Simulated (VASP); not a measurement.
# Fe (P6_3/mmc) in VASP: further runs

Runs on Fe. Level: r2SCAN. Tasks: relaxation of cell and atoms, single point.

Program: VASP 6.6.1. These are calculated values, not measurements. Logs are shortened: lines on timing, memory, paths and dates and some standing lists are left out, and cuts for length are marked.

## Step 1: The cell of the first run

It takes space group P6_3/mmc (No. 194, hexagonal). The conventional cell has a = 2.434 Å, b = 2.434 Å, c = 3.842 Å, α = 90.00°, β = 90.00°, γ = 120.00°. Fe (site symmetry -6m2) has 12 Fe at 2.38 to 2.43 Å within 3.1 Å.

This isn't the form of Fe at room conditions, which is bcc.

## Step 2: Relaxation of cell and atoms, r2SCAN, collinear spin, ferromagnetic start, target pressure 12.5 GPa, at which the enthalpy is minimised

File POSCAR:

```
Fe
1.0
    2.4341575853      0.0000000000      0.0000000000
   -1.2170787927      2.1080423057      0.0000000000
    0.0000000000      0.0000000000      3.8419344700
Fe
2
Direct
    0.3333333300      0.6666666700      0.2500000000
    0.6666666700      0.3333333300      0.7500000000
```

File INCAR.step1:

```
SYSTEM = Fe
PREC = Accurate
ENCUT = 660
ISMEAR = 0
SIGMA = 0.1
LREAL = .False.
LASPH = .True.
NELM = 200
ISPIN = 2
MAGMOM = 2.82 2.82
LMAXMIX = 4
GGA = PE
ALGO = Normal
EDIFF = 1E-5
LWAVE = .True.
LCHARG = .False.
GGA_COMPAT = .False.
IBRION = 2
ISIF = 3
EDIFFG = -0.005
NELMIN = 4
NSW = 100
```

File INCAR.step2:

```
SYSTEM = Fe
PREC = Accurate
ENCUT = 660
EDIFF = 1E-7
ISMEAR = 0
SIGMA = 0.1
LREAL = .False.
LASPH = .True.
NELM = 200
ALGO = Normal
ISIF = 3
LWAVE = .False.
LCHARG = .False.
ISPIN = 2
MAGMOM = 2.82 2.82
LORBIT = 11
LMAXMIX = 4
METAGGA = R2SCAN
LMIXTAU = .True.
IBRION = 2
NSW = 100
EDIFFG = -0.05
PSTRESS = 125.0
ISTART = 1
GGA_COMPAT = .False.
NELMIN = 4
```

File KPOINTS:

```
Automatic mesh
0
Gamma
  9 9 6
  0 0 0
```

Potentials or basis: VASP PAW PBE potentials, release 64 (Fe).

The run is started by

```sh
cat potpaw_PBE.64/Fe/POTCAR > POTCAR
cp INCAR.step1 INCAR
mpirun -np 1 vasp_std > vasp.out
cp INCAR.step2 INCAR
mpirun -np 1 vasp_std > vasp.out
```

OUTCAR:

```text
SYSTEM = Fe
   PREC = Accurate
   ENCUT = 660
   EDIFF = 1E-7
   ISMEAR = 0
   LREAL = .False.
   LASPH = .True.
   NELM = 200
   ISIF = 3
   ISPIN = 2
   LORBIT = 11
   METAGGA = R2SCAN
   IBRION = 2
   NSW = 100
   EDIFFG = -0.05
   PSTRESS = 125.0
   ISTART = 1
   NELMIN = 4

 ion  position               nearest neighbor table
   1  0.333  0.667  0.250-   2 2.38   2 2.38   2 2.38   2 2.38   2 2.38   2 2.38
   2  0.667  0.333  0.750-   1 2.38   1 2.38   1 2.38   1 2.38   1 2.38   1 2.38

  LATTYP: Found a hexagonal cell.
 ALAT       =     2.4341575853
 C/A-ratio  =     1.5783425417

  Lattice vectors:

 A1 = (   2.4341575853,   0.0000000000,   0.0000000000)
 A2 = (  -1.2170787927,   2.1080423057,   0.0000000000)
 A3 = (   0.0000000000,   0.0000000000,   3.8419344700)

Analysis of symmetry for initial positions (statically):
=====================================================================
 Subroutine PRICEL returns:
 Original cell was already a primitive cell.

 Routine SETGRP: Setting up the symmetry group for a
 hexagonal supercell.

 Subroutine GETGRP returns: Found 24 space group operations
 (whereof 12 operations were pure point group operations)
 out of a pool of 24 trial point group operations.

The static configuration has the point symmetry D_3d.
 The point group associated with its full space group is D_6h.

Analysis of symmetry for dynamics (positions and initial velocities):
=====================================================================
 Subroutine PRICEL returns:
 Original cell was already a primitive cell.

 Routine SETGRP: Setting up the symmetry group for a
 hexagonal supercell.

 Subroutine GETGRP returns: Found 24 space group operations
 (whereof 12 operations were pure point group operations)
 out of a pool of 24 trial point group operations.

The dynamic configuration has the point symmetry D_3d.
 The point group associated with its full space group is D_6h.

Analysis of structural, dynamic, and magnetic symmetry:
=====================================================================
 Subroutine PRICEL returns:
 Original cell was already a primitive cell.

 Routine SETGRP: Setting up the symmetry group for a
 hexagonal supercell.

 Subroutine GETGRP returns: Found 24 space group operations
 (whereof 12 operations were pure point group operations)
 out of a pool of 24 trial point group operations.

The overall configuration has the point symmetry D_3d.
 The point group associated with its full space group is D_6h.

 Subroutine INISYM returns: Found 24 space group operations
 (whereof 12 operations are pure point group operations),
 and found     1 'primitive' translations

----------------------------------------------------------------------------------------

                                     Primitive cell

  volume of cell :      19.7141

  direct lattice vectors                    reciprocal lattice vectors
     2.434157585  0.000000000  0.000000000     0.410819746  0.237186891  0.000000000
    -1.217078793  2.108042306  0.000000000     0.000000000  0.474373781  0.000000000
     0.000000000  0.000000000  3.841934470     0.000000000  0.000000000  0.260285543

  length of vectors
     2.434157585  2.434157585  3.841934470     0.474373781  0.474373781  0.260285543

  position of ions in fractional coordinates (direct lattice)
     0.333333330  0.666666670  0.250000000
     0.666666670  0.333333330  0.750000000

  ion indices of the primitive-cell ions
   primitive index   ion index
                 1           1
                 2           2

----------------------------------------------------------------------------------------

 KPOINTS: Automatic mesh

Automatic generation of k-mesh.
 Grid dimensions read from file:
 generate k-points for:    9    9    6

 Generating k-lattice:

  Cartesian coordinates                     Fractional coordinates (reciprocal lattice)
     0.045646638  0.026354099  0.000000000     0.111111111  0.000000000  0.000000000
     0.000000000  0.052708198  0.000000000     0.000000000  0.111111111  0.000000000
     0.000000000  0.000000000  0.043380924     0.000000000  0.000000000  0.166666667

  Length of vectors
     0.052708198  0.052708198  0.043380924

  Shift w.r.t. Gamma in fractional coordinates (k-lattice)
     0.000000000  0.000000000  0.000000000

 Subroutine IBZKPT returns following result:
 ===========================================

 Found     48 irreducible k-points:

 Following reciprocal coordinates:
            Coordinates               Weight
  0.000000  0.000000  0.000000      1.000000
  0.111111  0.000000  0.000000      6.000000
  0.222222  0.000000  0.000000      6.000000
  0.333333  0.000000  0.000000      6.000000
  0.444444  0.000000  0.000000      6.000000
  0.111111  0.111111  0.000000      6.000000
[... 16 lines left out ...]
  0.333333  0.222222  0.166667     24.000000
  0.333333  0.333333  0.166667      4.000000
 [... further k-points ...]
   k-points           NKPTS =     48   k-points in BZ     NKDIM =     48   number of bands    NBANDS=     15
   number of dos      NEDOS =    301   number of ions     NIONS =      2
   total plane-waves  NPLWV =  12800
   dimension x,y,z NGX =    20 NGY =   20 NGZ =   32
   dimension x,y,z NGXF=    40 NGYF=   40 NGZF=   64
   ions per type =               2
   NGX,Y,Z   is equivalent  to a cutoff of  13.66, 13.66, 13.85 a.u.
   NGXF,Y,Z  is equivalent  to a cutoff of  27.32, 27.32, 27.69 a.u.
 SYSTEM =  Fe
   PREC   = accura    normal or accurate (medium, high low for compatibility)
   ISTART =      1    job   : 0-new  1-cont  2-samecut
   ICHARG =      0    charge: 1-file 2-atom 10-const
   ISPIN  =      2    spin polarized calculation?
   LNONCOLLINEAR =      F non collinear calculations
   LSORBIT =      F    spin-orbit coupling
   LASPH  =      T    aspherical Exc in radial PAW
   ENCUT  =  660.0 eV  48.51 Ry    6.96 a.u.   5.10  5.10  8.05*2*pi/ulx,y,z
   NELM   =    200;   NELMIN=  4; NELMDL=  0     # of ELM steps
   EDIFF  = 0.1E-06   stopping-criterion for ELM
   LREAL  =      F    real-space projection
   EDIFFG = -.5E-01   stopping-criterion for IOM
   NSW    =    100    number of steps for IOM
   IBRION =      2    ionic relax: 0-MD 1-quasi-New 2-CG
   NFREE  =      1    steps in history (QN), initial steepest desc. (CG)
   ISIF   =      3    stress and relaxation
   ISYM   =      2    0-nonsym 1-usesym 2-fastsym
   POTIM  = 0.5000    time-step for ionic-motion
   TEBEG  =    0.0;   TEEND  =   0.0 temperature during run
   PSTRESS=  125.0 pullay stress
   NELECT =      16.0000    total number of electrons
   NUPDOWN=      -1.0000    fix difference up-down
   EMIN   =  10.00;   EMAX   =-10.00  energy-range for DOS
   EFERMI =   0.00;   METHOD = LEGACY
   ISMEAR =     0;   SIGMA  =   0.10  broadening in eV -4-tet -1-fermi 0-gaus
   EFERMI_NEDOS =   21; number of points for ismear=-14 and -15
   IALGO  =     38    algorithm
   IMIX   =      4    mixing-type and parameters
     AMIX     =   0.40;   BMIX     =  1.00
     AMIX_MAG =   1.60;   BMIX_MAG =  1.00
  volume/ion in A,a.u.               =       9.86        66.52
  Fermi-wavevector in a.u.,A,eV,Ry     =   1.527058  2.885721 31.727505  2.331906
  Thomas-Fermi vector in A             =   2.635006
   LORBIT       =     11    0 simple, 1 ext, 2 COOP (PROOUT), +10 PAW based schemes
   METAGGA = R2SCAN    functional components
   LHFCALC =     F    Hartree Fock is set to
   AEXX    =    0.0000 exact exchange contribution
   IVDW    =     0    specifies the selected vdW correction
   LEPSILON=     F    determine dielectric tensor
   LRPA    =     F    only Hartree local field effects (RPA)
 conjugate gradient relaxation of ions
 spin polarized calculation
 Gauss-broadening in eV      SIGMA  =   0.10
  energy-cutoff  :      660.00
  volume of cell :       19.71
 maximum number of plane-waves:       780
   NGX = 11   NGY = 11   NGZ = 17

--------------------------------------- Ionic step        1  -------------------------------------------

 number of electron      15.9999995 magnetization      -0.0000017

 number of electron      15.9999995 magnetization       0.0000000

 Free energy of the ion-electron system (eV)
  ---------------------------------------------------
  ext. energy  EPLUGINS =         0.00000000
  ---------------------------------------------------
  free energy    TOTEN  =       -27.40042464 eV

  energy without entropy =      -27.39196848  energy(sigma->0) =      -27.39619656

------------------------ aborting loop because EDIFF is reached ----------------------------------------

  FORCE on cell =-STRESS in cart. coord.  units (eV):
  Direction    XX          YY          ZZ          XY          YZ          ZX
  --------------------------------------------------------------------------------------
  -------------------------------------------------------------------------------------
  Total       -0.0085243     -0.0085243      0.1812056      0.0000000     -0.0000000      0.0000000
  in kB       -0.6927698     -0.6927698     14.7266586      0.0000000     -0.0000000      0.0000000
  external PRESSURE =    -120.5529603 kB  Pullay stress =     125.0000000 kB
[... 67 lines left out ...]
 number of electron      15.9999999 magnetization       0.0000000

 number of electron      15.9999999 magnetization      -0.0000000

 Free energy of the ion-electron system (eV)
  ---------------------------------------------------
  ext. energy  EPLUGINS =         0.00000000
  ---------------------------------------------------
  free energy    TOTEN  =       -27.37547345 eV

  energy without entropy =      -27.36772048  energy(sigma->0) =      -27.37159697

 E-fermi :   7.5310     XC(G=0): -15.5039

 val. band max:        7.5016210151   @ k =   0.2222   0.1111   0.0000
 cond. band min:       7.6057690511   @ k =   0.1111   0.1111   0.3333
 fundamental gap:      0.1041480360
 Fermi energy:         7.5309987639

 spin component 1

 k-point     1 :       0.0000    0.0000    0.0000
  band No.  band energies     occupation
      1      -2.2686      1.00000
      2       1.9682      1.00000
      3       5.6604      1.00000
      4       5.6604      1.00000
      5       5.8393      1.00000
      6       6.1911      1.00000
      7       6.1911      1.00000
      8       6.5766      1.00000
      9       6.5766      1.00000
     10       8.0141      0.00000
     11       8.3423      0.00000
     12       8.3423      0.00000
     13      17.3871      0.00000
     14      30.9572      0.00000
[... 403 lines left out ...]
      4       3.8357      1.00000
      5       5.1692      1.00000
      6       5.1692      1.00000
      7       6.6522      1.00000
      8       8.0850      0.00000
      9       8.2901      0.00000
     10       8.2901      0.00000
     11      14.2161      0.00000
     12      15.0848      0.00000
     13      15.0848      0.00000
     14      20.9914      0.00000
     15      22.4994      0.00000

 [... further k-points ...]

 spin component 2

 k-point     1 :       0.0000    0.0000    0.0000
  band No.  band energies     occupation
      1      -2.2686      1.00000
      2       1.9682      1.00000
      3       5.6604      1.00000
      4       5.6604      1.00000
      5       5.8393      1.00000
      6       6.1911      1.00000
      7       6.1911      1.00000
      8       6.5766      1.00000
      9       6.5766      1.00000
     10       8.0141      0.00000
     11       8.3423      0.00000
     12       8.3423      0.00000
     13      17.3871      0.00000
     14      30.9572      0.00000
[... 448 lines left out ...]
  energy  without entropy=      -27.3677204784  energy(sigma->0) =      -27.37159697

  enthalpy is  TOTEN    =       -25.8885867923 eV   P V=        1.4868866602

 reached required accuracy - stopping structural energy minimisation

 total charge

# of ion       s       p       d       tot
------------------------------------------
    1        0.579   0.728   6.401   7.708
    2        0.579   0.728   6.401   7.708
--------------------------------------------------
tot          1.158   1.456  12.802  15.417

 magnetization (x)

# of ion       s       p       d       tot
------------------------------------------
    1        0.000  -0.000   0.000   0.000
    2        0.000  -0.000   0.000   0.000
--------------------------------------------------
tot          0.000  -0.000   0.000   0.000
```

It took 8.8 min on 1 thread of Oxide Virtual Turin-like, shared host; peak memory 0.14 GiB.

Results:

```yaml
Free_energy: -27.3755 eV
Relaxed_volume: 9.53 Å³/atom
Relaxed_cell: a = 2.406 Å, b = 2.406 Å, c = 3.803 Å, α = 90.00°, β = 90.00°, γ = 120.00°
Space_group_after_relaxing_to_0.1_Å: P6_3/mmc (No. 194)
Energy_change_on_relaxing_the_run_minimises_the_enthalpy: +12.5 meV/atom
Ionic_steps: 3
Pressure_after_relaxing: 12.2 GPa
Band_gap_on_the_k_mesh: zero (filled and empty bands overlap)
Net_moment: 0.00 μB per cell
Valence_electrons_inside_the_program's_atomic_spheres: Fe 7.71
```

The path:
```tsv
step	energy change (eV)	largest force (eV/Å)	pressure (GPa)	volume (Å³)
1	0.0000	0.0000	0.44	19.71
2	0.2656	0.0000	45.79	17.67
3	0.0250	0.0000	12.21	19.06
```

Final structure:
```
Fe
1.0
     2.40569    0.00000    0.00000
    -1.20284    2.08338    0.00000
     0.00000    0.00000    3.80251
Fe
2
Direct
  0.33333 0.66667 0.25000
  0.66667 0.33333 0.75000
```

Levels at points of the mesh, in eV from the Fermi level:
Spin up:
```tsv
k point	band 5	band 6	band 7	band 8	band 9	band 10	band 11	band 12
(0.00, 0.00, 0.00)	-1.69	-1.34	-1.34	-0.95	-0.95	0.48	0.81	0.81
(0.00, 0.00, 0.50)	-2.01	-2.01	-2.01	-2.01	0.37	0.37	0.37	0.37
```
Spin down:
| k point | band 6 | band 7 | band 8 | band 9 | band 10 | band 11 |
| --- | --- | --- | --- | --- | --- | --- |
| (0.00, 0.00, 0.00) | -1.34 | -1.34 | -0.95 | -0.95 | 0.48 | 0.81 |
| (0.00, 0.00, 0.50) | -2.01 | -2.01 | -2.01 | 0.37 | 0.37 | 0.37 |

Caveat: the cell is relaxed towards a set pressure, so the run minimises the enthalpy, not the energy; the moments typed at the start vanished in this run; the PAW data sets were made with another functional, which shifts forces and pressure a little.

(Continued in part 2 of 2.)

The gap in the log of VASP goes by the Fermi energy; the results here count the filled bands.